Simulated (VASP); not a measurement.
Al3H2:

```
Al H
1.0
     3.64769   -1.81550    0.00000
     3.64769    1.81550    0.00000
    -1.25245    0.00000    4.54261
Al H
3 2
Direct
  0.88321 0.88321 0.14985
  0.11679 0.11679 0.85015
  0.50000 0.50000 0.50000
  0.00000 0.50000 0.00000
  0.50000 0.00000 0.00000
```

The cell was generated, and may not be a known phase.

- Program: VASP 6.6.1
- Task: relaxation of cell and atoms
- Functional: PBE
- Potentials or basis: VASP PAW PBE potentials, release 64 (Al, H)
- Cutoff: 500 eV
- k mesh: 5 × 5 × 4
- Occupations: gaussian, width 0.2 eV
- Spin: no spin polarisation

At the start: pressure 38.4 GPa; volume 12.03 Å³/atom.

**Question.** Where does the relaxation end?

**Answer.** Over 11 steps the energy falls by 654.1 meV/atom and the volume is 16.68 Å³/atom (+38.6 %); space group C2/m (No. 12, to 0.1 Å) before and after.

Step by step:
```
step  energy change (eV)  largest force (eV/Å)  pressure (GPa)  volume (Å³)
   1              0.0000                5.1354           38.37        60.17
   2             -2.8254                1.6688           -2.68        88.26
   3             -3.0846                1.1182            3.02        79.13
   4             -3.0845                1.1670            2.55        79.69
   5             -3.2109                0.4398            0.10        83.25
   6             -3.2205                0.3091           -0.65        84.66
   7             -3.2367                0.1353           -0.24        84.05
   8             -3.2448                0.1266            0.32        83.27
   9             -3.2570                0.0894            0.14        83.35
  10             -3.2628                0.1855           -0.03        83.43
  11             -3.2705                0.0602           -0.09        83.41
```

Final structure:
```xyz
5
Lattice="4.1300 -2.1513 0.2558 4.1300 2.1513 0.2558 -1.0805 0.0000 4.6272" Properties=species:S:1:pos:R:3 pbc="T T T"
Al    7.2011    0.0000    1.2617
Al   -0.0216    0.0000    3.8773
Al    3.5897    0.0000    2.5695
H     2.0650    1.0757    0.1279
H     2.0650   -1.0757    0.1279
```

Caveat: the k points lie up to 0.34 Å⁻¹ apart in the final cell, too coarse for converged energies and pressures of a metal; the volume moved by over 15 % at a fixed basis, so the end points are rough; the relaxation stopped at a loose force limit of 0.08 eV/Å, so its end isn't a converged minimum.

Timing: the PBE cell relaxation behind this (5 atoms in its input) took 2.6 min of wall time on one MPI rank of Intel Xeon 8481C. Command: `mpirun -np 1 vasp_std > vasp.out`. The host was shared, so the time is rough.
